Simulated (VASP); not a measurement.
**Te3O: single point with PBE**

The system is Te3O.

```
Te O
1.0
     7.87800    0.00000    0.00000
     0.00000    2.17133    3.35383
     0.00000   -2.17133    3.35383
Te O
3 1
Direct
  0.22439 0.98792 0.98792
  0.77561 0.98792 0.98792
  0.50000 0.69926 0.69926
  0.00000 0.82989 0.82989
```

```yaml
Program: VASP 6.6.1
Task: single point
Functional: PBE
Potentials_or_basis: VASP PAW PBE potentials, release 64 (Te, O)
Cutoff: 600 eV
k_mesh: 3 × 5 × 5
Occupations: gaussian, width 0.2 eV
Spin: no spin polarisation
```

| Quantity | Value |
| --- | --- |
| Pressure | 0.2 GPa |
| Largest force | 0.068 eV/Å |
| Band gap on the k mesh | 0.15 eV |

Forces on the atoms (eV/Å):
```
Te  -0.050  0.000 -0.010
Te   0.050  0.000 -0.010
Te   0.000  0.000 -0.048
O    0.000  0.000  0.068
```

Stress tensor (GPa, compression positive):
```
-0.09  0.00  0.00
 0.00  0.05  0.00
 0.00  0.00  0.59
```

Levels at points of the mesh, in eV from the valence-band top:
```
           k point  band 10  band 11  band 12  band 13  band 14  band 15
(0.00, 0.00, 0.00)    -1.22    -0.33     0.00     0.15     0.89     1.59
```

Run time: 38 s on 1 thread of Intel(R) Xeon(R) Processor (Emerald Rapids), on a shared host, peak memory 0.25 GiB.

Caveat: spin-orbit coupling is left out, which moves the levels of the heavy elements. A k mesh can miss the band edges.
